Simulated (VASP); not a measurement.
A run of VASP 6.6.1:

File POSCAR:

```
BaTe
1.0
    0.0000000000      3.6955831163      3.4894480974
    3.6955831163      0.0000000000      3.4894480974
    3.6955831163      3.6955831163      0.0000000000
Ba Te
1 1
Direct
    0.0000000000      0.0000000000      0.0000000000
    0.5000000000      0.5000000000      0.5000000000
```

The input INCAR.step1:

```
ALGO = Normal
EDIFF = 1E-4
ENCUT = 520
GGA = PE
ISMEAR = 0
LASPH = True
LCHARG = False
LREAL = False
LWAVE = True
NBANDS = 15
NELM = 100
PREC = Accurate
SIGMA = 0.01
```

The input INCAR.step2:

```
ALGO = Normal
EDIFF = 1E-7
ENCUT = 520
ISIF = 2
ISMEAR = 0
ISTART = 1
LASPH = True
LCHARG = True
LELF = True
LMIXTAU = True
LREAL = False
LVHAR = True
LWAVE = False
METAGGA = R2SCAN
NBANDS = 15
NELM = 100
PREC = Accurate
SIGMA = 0.01
```

Contents of KPOINTS:

```
k-points
0
Gamma
  6 6 6
```

Potentials or basis: VASP PAW PBE potentials, release 64 (Ba_sv, Te).

Launch:

```console
$ cat potpaw_PBE.64/Ba_sv/POTCAR potpaw_PBE.64/Te/POTCAR > POTCAR
$ cp INCAR.step1 INCAR
$ mpirun -np 1 vasp_std > vasp.out
$ cp INCAR.step2 INCAR
$ mpirun -np 1 vasp_std > vasp.out
```

Hardware: 1 thread of Intel Xeon 8259CL (shared host).

Question: How long does it take, and how much memory?

Answer: Wall time 6.9 min on 1 thread of Intel Xeon 8259CL (shared host), peak memory 0.28 GiB. Counts: k points 30.
